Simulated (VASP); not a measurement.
Wanted: the native input for a VASP 6.6.1 run.

```yaml
Task: single point
Functional: PBEsol
Potentials_or_basis: VASP PAW PBE potentials, release 64 (Cu)
Cutoff: 600 eV
k_mesh: 32 × 32 × 32
Occupations: gaussian, width 0.1 eV
Spin: no spin polarisation
Dipole_correction: no
Further_INCAR_settings: ALGO = Normal; EDIFF = 1e-06; NBANDS = 12
```

The structure of Cu lies in POSCAR:

```
Cu
1.0
   -1.4157857642      1.4157857642      1.4157857642
    1.4157857642     -1.4157857642      1.4157857642
    1.4157857642      1.4157857642     -1.4157857642
Cu
1
Direct
    0.0000000000      0.0000000000      0.0000000000
```

This isn't the form of Cu at room conditions, which is fcc.

One way to write it, as run:

INCAR

```
SYSTEM = Cu
ALGO = Normal
EDIFF = 1E-6
ENCUT = 600
GGA = PS
GGA_COMPAT = .False.
ISIF = 2
ISMEAR = 0
LASPH = .True.
LCHARG = .True.
LELF = .True.
LREAL = .False.
LVHAR = .True.
LWAVE = .False.
NBANDS = 12
NELM = 120
PREC = Accurate
SIGMA = 0.1
```

KPOINTS

```
k-points
0
Gamma
  32 32 32
  0 0 0
```

Potentials or basis: VASP PAW PBE potentials, release 64 (Cu).

Command:

```sh
$ cat potpaw_PBE.64/Cu/POTCAR > POTCAR
$ mpirun -np 1 vasp_std > vasp.out
```

Results of the run:

```
Pressure               : 0.9 GPa
Band gap on the k mesh : zero (an odd number of electrons rules out a gap without spin polarisation)
```

Caveat: the PAW data sets were made with another functional, which shifts forces and pressure a little.

It took 3.3 min on 1 thread of Intel(R) Xeon(R) Processor (Emerald Rapids), on a shared host, peak memory 0.25 GiB.
